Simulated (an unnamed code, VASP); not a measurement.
## Two plane-wave programs on WS2

```
W S
1.0
     3.16995    0.00000    0.00000
    -1.58497    2.74525    0.00000
     0.00000    0.00000   12.49107
W S
2 4
Direct
  0.33333 0.66667 0.25000
  0.66667 0.33333 0.75000
  0.66667 0.33333 0.37511
  0.66667 0.33333 0.12489
  0.33333 0.66667 0.87511
  0.33333 0.66667 0.62489
```

Alike in both runs: task single point; functional LDA; k mesh 12 × 12 × 2; no spin polarisation.

```csv
,VASP,unnamed code
version,VASP 6.6.1,unnamed code
potentials or method,"VASP PAW LDA potentials, release 64 (W_sv, S)","plane waves, PAW"
plane-wave cutoff (eV),520,420
occupations,"gaussian, width 0.01 eV",fixed
valence electrons in the cell,52,52
```

```tsv
	VASP	unnamed code	unnamed code less VASP
gap on the k mesh at the Fermi level (eV)	0.98	0.97	-0.009
pressure (GPa)	-4.4	-4.7	-0.36
traceless stress, the component that is largest in VASP (GPa)	0.95	0.95	-0.004
rms of the force components (eV/Å)	0.117	0.139	+0.0216
```

LDA's correlation is that of Perdew and Zunger in VASP and of Perdew and Wang (1992) in the unnamed code. Atom by atom the forces differ by 0.022 eV/Å (rms over components).

Neither program's run includes spin-orbit coupling.

How long it took:

|  | VASP | unnamed code |
| --- | --- | --- |
| wall time | not given | 3 s |
| run on | 1 core | 4 threads |
| processor | AMD EPYC 9R45 (Zen 5) | Arm Neoverse V1 |
| launch command | `mpirun -np 1 vasp_std > vasp.out` | `dft run input.yaml --threads 4 --pin off --max-ram 7372MiB --backend cpu --events-out ev --progress --plain --runs-dir out` |

Each time is that of a single run on a shared host, so it is rough. A time includes anything else that the run computed. The unnamed code was a development build. These times show the scale of the cost.
